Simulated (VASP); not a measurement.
# SnTeS in VASP: further runs

Runs on SnTeS. Level: PBE. Tasks: single point.

Program: VASP 6.6.1. These are calculated values, not measurements. Logs are shortened: lines on timing, memory, paths and dates and some standing lists are left out, and cuts for length are marked.

## (1) The cell of the first run

The cell holds a slab with vacuum, 3 atoms: a = 3.645 Å, b = 3.645 Å, c = 30.622 Å, α = 90.00°, β = 90.00°, γ = 120.00°.

## (2) Single point, PBE

INCAR reads:

```
SYSTEM = SnTeS
PREC     = Accurate       ! precision mode
ENCUT    = 520            ! plane-wave cutoff, eV
EDIFF    = 1E-6           ! SCF threshold, eV
ISMEAR   = -1             ! smearing method
SIGMA    = 0.02           ! smearing width, eV
LREAL    = .FALSE.        ! projectors in reciprocal space
LASPH    = .TRUE.         ! aspherical terms in the spheres
NELM     = 100            ! most SCF steps
ALGO     = Normal         ! electronic algorithm
ISIF     = 2              ! what is computed and relaxed
LWAVE    = .FALSE.        ! write WAVECAR
LCHARG   = .TRUE.         ! write CHGCAR
LDIPOL   = .TRUE.       
IDIPOL   = 3            
DIPOL    = 0.5 0.5 0.294
GGA      = PE             ! functional
LELF     = .TRUE.         ! ELF
LVHAR    = .TRUE.       
LVACPOTAV= .TRUE.       
NBANDS   = 20             ! bands
```

KPOINTS reads:

```
regular mesh
0
G
  12 12 1
  0 0 0
```

POSCAR reads:

```
SnTeS
1.0
    3.6448266820      0.0000000000      0.0000000000
   -1.8224133410      3.1565124990      0.0000000000
    0.0000000000      0.0000000000     30.6218748784
Sn S Te
1 1 1
Direct
    0.3333333333      0.6666666667      0.3046131194
    0.6666666667      0.3333333333      0.3547783345
    0.6666666667      0.3333333333      0.2223311744
```

Potentials or basis: VASP PAW PBE potentials, release 64 (Sn_d, S, Te).

Launch:

```
$ cat potpaw_PBE.64/Sn_d/POTCAR potpaw_PBE.64/S/POTCAR potpaw_PBE.64/Te/POTCAR > POTCAR
$ mpirun -np 1 vasp_std > vasp.out
```

OUTCAR:

```text
SYSTEM = SnTeS
   PREC = Accurate
   ENCUT = 520
   EDIFF = 1E-6
   ISMEAR = -1
   LREAL = .FALSE.
   LASPH = .TRUE.
   NELM = 100
   ISIF = 2
   GGA = PE

 ion  position               nearest neighbor table
   1  0.333  0.667  0.305-   2 2.61   2 2.61   2 2.61   3 3.28   3 3.28   3 3.28
   2  0.667  0.333  0.355-   1 2.61   1 2.61   1 2.61
   3  0.667  0.333  0.222-   1 3.28   1 3.28   1 3.28

  LATTYP: Found a hexagonal cell.
 ALAT       =     3.6448266820
 C/A-ratio  =     8.4014625523

  Lattice vectors:

 A1 = (   3.6448266820,   0.0000000000,   0.0000000000)
 A2 = (  -1.8224133410,   3.1565124990,   0.0000000000)
 A3 = (   0.0000000000,   0.0000000000,  30.6218748784)

Analysis of symmetry for initial positions (statically):
=====================================================================
 Subroutine PRICEL returns:
 Original cell was already a primitive cell.

 Routine SETGRP: Setting up the symmetry group for a
 hexagonal supercell.

 Subroutine GETGRP returns: Found  6 space group operations
 (whereof  6 operations were pure point group operations)
 out of a pool of 24 trial point group operations.

The static configuration has the point symmetry C_3v.

Analysis of symmetry for dynamics (positions and initial velocities):
=====================================================================
 Subroutine PRICEL returns:
 Original cell was already a primitive cell.

 Routine SETGRP: Setting up the symmetry group for a
 hexagonal supercell.

 Subroutine GETGRP returns: Found  6 space group operations
 (whereof  6 operations were pure point group operations)
 out of a pool of 24 trial point group operations.

The dynamic configuration has the point symmetry C_3v.

 Subroutine INISYM returns: Found  6 space group operations
 (whereof  6 operations are pure point group operations),
 and found     1 'primitive' translations

----------------------------------------------------------------------------------------

                                     Primitive cell

  volume of cell :     352.3029

  direct lattice vectors                    reciprocal lattice vectors
     3.644826682  0.000000000  0.000000000     0.274361468  0.158402668  0.000000000
    -1.822413341  3.156512499  0.000000000     0.000000000  0.316805335  0.000000000
     0.000000000  0.000000000 30.621874878     0.000000000  0.000000000  0.032656394

  length of vectors
     3.644826682  3.644826682 30.621874878     0.316805335  0.316805335  0.032656394

  position of ions in fractional coordinates (direct lattice)
     0.333333333  0.666666667  0.304613119
[... 79 lines left out ...]
   NFREE  =      0    steps in history (QN), initial steepest desc. (CG)
   ISIF   =      2    stress and relaxation
   ISYM   =      2    0-nonsym 1-usesym 2-fastsym
   POTIM  = 0.5000    time-step for ionic-motion
   TEBEG  =    0.0;   TEEND  =   0.0 temperature during run
   PSTRESS=    0.0 pullay stress
   NELECT =      26.0000    total number of electrons
   NUPDOWN=      -1.0000    fix difference up-down
   EMIN   =  10.00;   EMAX   =-10.00  energy-range for DOS
   EFERMI =   0.00;   METHOD = LEGACY
   ISMEAR =    -1;   SIGMA  =   0.02  broadening in eV -4-tet -1-fermi 0-gaus
   EFERMI_NEDOS =   21; number of points for ismear=-14 and -15
   IALGO  =     38    algorithm
   IMIX   =      4    mixing-type and parameters
     AMIX     =   0.40;   BMIX     =  1.00
     AMIX_MAG =   1.60;   BMIX_MAG =  1.00
  volume/ion in A,a.u.               =     117.43       792.49
  Fermi-wavevector in a.u.,A,eV,Ry     =   0.686690  1.297655  6.415729  0.471543
  Thomas-Fermi vector in A             =   1.766990
   LORBIT       =      0    0 simple, 1 ext, 2 COOP (PROOUT), +10 PAW based schemes
   GGA     = PE    functional components
   LHFCALC =     F    Hartree Fock is set to
   AEXX    =    0.0000 exact exchange contribution
   IVDW    =     0    specifies the selected vdW correction
   LEPSILON=     F    determine dielectric tensor
   LRPA    =     F    only Hartree local field effects (RPA)
 non-spin polarized calculation
  energy-cutoff  :      520.00
  volume of cell :      352.30
 maximum number of plane-waves:      9528
 NGX is ok and might be reduce to    28
   NGX = 13   NGY = 13   NGZ =113

 dipolmoment           0.000000      0.000000     -0.041980 electrons x Angstroem

 number of electron      26.0000000 magnetization

 dipolmoment           0.000000      0.000000      0.032323 electrons x Angstroem

 Free energy of the ion-electron system (eV)
  ---------------------------------------------------
  ext. energy  EPLUGINS =         0.00000000
  ---------------------------------------------------
  free energy    TOTEN  =       -11.05979741 eV

  energy without entropy =      -11.05466861  energy(sigma->0) =      -11.05723301

 E-fermi :  -2.6798     XC(G=0):  -2.5972

 val. band max:       -2.6827204079   @ k =   0.2500   0.0833   0.0000
 cond. band min:      -2.6489795059   @ k =   0.3333   0.0833   0.0000
 fundamental gap:      0.0337409020
 Fermi energy:        -2.6797708474

 k-point     1 :       0.0000    0.0000    0.0000
  band No.  band energies     occupation
      1     -24.2086      2.00000
      2     -24.2086      2.00000
      3     -24.1377      2.00000
      4     -24.1165      2.00000
      5     -24.1165      2.00000
      6     -16.5283      2.00000
[... 426 lines left out ...]
     19       5.2358      0.00000
     20       5.6153      0.00000

------------------------ aborting loop because EDIFF is reached ----------------------------------------

  FORCE on cell =-STRESS in cart. coord.  units (eV):
  Direction    XX          YY          ZZ          XY          YZ          ZX
  --------------------------------------------------------------------------------------
  -------------------------------------------------------------------------------------
  Total       -0.0450150     -0.0450150     -0.0218669     -0.0000000      0.0000000      0.0000000
  in kB       -0.2047160     -0.2047160     -0.0994447     -0.0000000      0.0000000      0.0000000
  external PRESSURE =      -0.1696256 kB  Pullay stress =       0.0000000 kB

 VOLUME and BASIS-vectors are now :
 -----------------------------------------------------------------------------
  energy-cutoff  :      520.00
  volume of cell :      352.30
      direct lattice vectors                 reciprocal lattice vectors
     3.644826682  0.000000000  0.000000000     0.274361468  0.158402668  0.000000000
    -1.822413341  3.156512499  0.000000000     0.000000000  0.316805335  0.000000000
     0.000000000  0.000000000 30.621874878     0.000000000  0.000000000  0.032656394

 POSITION                                       TOTAL-FORCE (eV/Angst)
 -----------------------------------------------------------------------------------
     -0.00000      2.10434      9.32782         0.000000      0.000000      0.001683
      1.82241      1.05217     10.86398        -0.000000     -0.000000     -0.001749
      1.82241      1.05217      6.80820         0.000000      0.000000      0.000067
 -----------------------------------------------------------------------------------
    total drift:                               -0.000000      0.000000     -0.000228

  FREE ENERGIE OF THE ION-ELECTRON SYSTEM (eV)
  ---------------------------------------------------
  free  energy   TOTEN  =       -11.0597974148 eV

  energy  without entropy=      -11.0546686111  energy(sigma->0) =      -11.05723301

 vacuum level on the upper side and lower side of the slab         2.853         2.344
```

OSZICAR:

```text
N       E                     dE             d eps       ncg     rms          rms(c)
DAV:   1     0.168735580495E+03    0.16874E+03   -0.10479E+04   904   0.985E+02
DAV:   2     0.863934505333E+01   -0.16010E+03   -0.15575E+03   980   0.208E+02
DAV:   3    -0.107818516298E+02   -0.19421E+02   -0.19315E+02   996   0.832E+01
[... 16 lines left out ...]
DAV:  20    -0.110597883283E+02   -0.59504E-05   -0.62275E-07   796   0.393E-03    0.310E-03
DAV:  21    -0.110597929254E+02   -0.45971E-05   -0.10118E-07   828   0.136E-03    0.160E-03
DAV:  22    -0.110597944168E+02   -0.14914E-05   -0.19538E-08   740   0.730E-04    0.133E-03
DAV:  23    -0.110597967211E+02   -0.23042E-05   -0.46780E-08   724   0.834E-04    0.109E-03
DAV:  24    -0.110597974148E+02   -0.69378E-06   -0.20978E-08   784   0.453E-04
   1 F= -.11059797E+02 E0= -.11057233E+02  d E =-.512880E-02
```

Wall time 3.6 min (1 thread of Intel Xeon Platinum 8488C (Sapphire Rapids), shared host); peak memory 0.54 GiB.

What came out:

```
Free energy            : -11.0598 eV
Band gap on the k mesh : zero (bands 13 and 14 overlap by 2.22 eV)
```

Caveat: spin-orbit coupling is left out, which moves the levels of the heavy elements.

## (3) Single point, PBE

This run uses another cell than the first one.

INCAR reads:

```
PREC = Accurate
ENCUT = 520
EDIFF = 1E-7
ISMEAR = -1
SIGMA = 0.02
LREAL = F
LASPH = T
NELM = 100
ALGO = Normal
ISIF = 2
LWAVE = F
LCHARG = F
LDIPOL = T
IDIPOL = 3
DIPOL = 0.5 0.5 0.282
GGA = PE
NBANDS = 20
```

KPOINTS reads:

```
regular mesh
0
Gamma
  12 12 1
```

POSCAR reads:

```
SnTeS
1.0
    3.6571900429      0.0000000000      0.0000000000
   -1.8285950215      3.1672194837      0.0000000000
    0.0000000000      0.0000000000     31.9115607292
Sn S Te
1 1 1
Direct
    0.3333333333      0.6666666667      0.2908478678
    0.6666666667      0.3333333333      0.3383757723
    0.6666666667      0.3333333333      0.2168647173
```

Potentials or basis: VASP PAW PBE potentials, release 64 (Sn_d, S, Te).

Launch:

```
$ cat potpaw_PBE.64/Sn_d/POTCAR potpaw_PBE.64/S/POTCAR potpaw_PBE.64/Te/POTCAR > POTCAR
$ mpirun -np 1 vasp_std > vasp.out
```

OUTCAR:

```text
PREC = Accurate
   ENCUT = 520
   EDIFF = 1E-7
   ISMEAR = -1
   LREAL = F
   LASPH = T
   NELM = 100
   ISIF = 2
   GGA = PE

 ion  position               nearest neighbor table
   1  0.333  0.667  0.291-   2 2.60   2 2.60   2 2.60   3 3.17   3 3.17   3 3.17
   2  0.667  0.333  0.338-   1 2.60   1 2.60   1 2.60
   3  0.667  0.333  0.217-   1 3.17   1 3.17   1 3.17

  LATTYP: Found a hexagonal cell.
 ALAT       =     3.6571900429
 C/A-ratio  =     8.7257048047

  Lattice vectors:

 A1 = (   3.6571900429,   0.0000000000,   0.0000000000)
 A2 = (  -1.8285950215,   3.1672194837,   0.0000000000)
 A3 = (   0.0000000000,   0.0000000000,  31.9115607292)

Analysis of symmetry for initial positions (statically):
=====================================================================
 Subroutine PRICEL returns:
 Original cell was already a primitive cell.

 Routine SETGRP: Setting up the symmetry group for a
 hexagonal supercell.

 Subroutine GETGRP returns: Found  6 space group operations
 (whereof  6 operations were pure point group operations)
[... 165 lines left out ...]

 val. band max:       -2.8234122325   @ k =   0.5000   0.0000   0.0000
 cond. band min:      -2.7479084203   @ k =   0.4167  -0.0000   0.0000
 fundamental gap:      0.0755038122
 Fermi energy:        -2.7591327313

 k-point     1 :       0.0000    0.0000    0.0000
  band No.  band energies     occupation
      1     -24.4319      2.00000
      2     -24.4319      2.00000
      3     -24.3633      2.00000
      4     -24.3442      2.00000
      5     -24.3442      2.00000
      6     -16.7374      2.00000
[... 426 lines left out ...]
     19       5.0322      0.00000
     20       5.3856      0.00000

------------------------ aborting loop because EDIFF is reached ----------------------------------------

 vacuum level on the upper side and lower side of the slab       (xc-potential included)         0.261        -0.276

  FORCE on cell =-STRESS in cart. coord.  units (eV):
  Direction    XX          YY          ZZ          XY          YZ          ZX
  --------------------------------------------------------------------------------------
  -------------------------------------------------------------------------------------
  Total        0.3298280      0.3298280      0.8841922     -0.0000000      0.0000000     -0.0000000
  in kB        1.4296325      1.4296325      3.8325120     -0.0000000      0.0000000     -0.0000000
  external PRESSURE =       2.2305924 kB  Pullay stress =       0.0000000 kB

 VOLUME and BASIS-vectors are now :
 -----------------------------------------------------------------------------
  energy-cutoff  :      520.00
  volume of cell :      369.64
      direct lattice vectors                 reciprocal lattice vectors
     3.657190043  0.000000000  0.000000000     0.273433972  0.157867177  0.000000000
    -1.828595021  3.167219484  0.000000000     0.000000000  0.315734355  0.000000000
     0.000000000  0.000000000 31.911560729     0.000000000  0.000000000  0.031336606

 POSITION                                       TOTAL-FORCE (eV/Angst)
 -----------------------------------------------------------------------------------
     -0.00000      2.11148      9.28141        -0.000000      0.000000     -0.075455
      1.82860      1.05574     10.79810         0.000000     -0.000000      0.278983
      1.82860      1.05574      6.92049         0.000000      0.000000     -0.203529
 -----------------------------------------------------------------------------------
    total drift:                               -0.000001      0.000000      0.000118

  FREE ENERGIE OF THE ION-ELECTRON SYSTEM (eV)
  ---------------------------------------------------
  free  energy   TOTEN  =       -11.0433958502 eV

  energy  without entropy=      -11.0410315735  energy(sigma->0) =      -11.04221371

 vacuum level on the upper side and lower side of the slab         2.741         2.195
```

OSZICAR:

```text
N       E                     dE             d eps       ncg     rms          rms(c)
DAV:   1     0.171444124906E+03    0.17144E+03   -0.10309E+04   904   0.965E+02
DAV:   2     0.899373814089E+01   -0.16245E+03   -0.15772E+03   988   0.206E+02
DAV:   3    -0.106850740760E+02   -0.19679E+02   -0.19536E+02   992   0.825E+01
[... 21 lines left out ...]
DAV:  25    -0.110433953831E+02   -0.91730E-06   -0.22682E-08   756   0.651E-04    0.678E-04
DAV:  26    -0.110433955277E+02   -0.14461E-06   -0.73247E-10   744   0.208E-04    0.465E-04
DAV:  27    -0.110433956609E+02   -0.13318E-06   -0.62799E-10   744   0.151E-04    0.277E-04
DAV:  28    -0.110433958065E+02   -0.14557E-06   -0.65096E-10   684   0.186E-04    0.214E-04
DAV:  29    -0.110433958502E+02   -0.43760E-07    0.15166E-10   680   0.106E-04
   1 F= -.11043396E+02 E0= -.11042214E+02  d E =-.236428E-02
```

Run time: 4.6 min. Hardware: 1 thread of Intel Xeon Platinum 8488C (Sapphire Rapids), shared host; peak memory 0.54 GiB.

What came out:

```
Free energy            : -11.0434 eV
Largest force          : 0.279 eV/Å
Band gap on the k mesh : zero (bands 13 and 14 overlap by 1.91 eV)
```

Forces in eV/Å, atoms in the order of the input:
```
Sn   0.000  0.000 -0.075
S    0.000  0.000  0.279
Te   0.000  0.000 -0.204
```

Caveat: spin-orbit coupling is left out, which moves the levels of the heavy elements.

The gap in the log of VASP goes by the Fermi energy; the results here count the filled bands.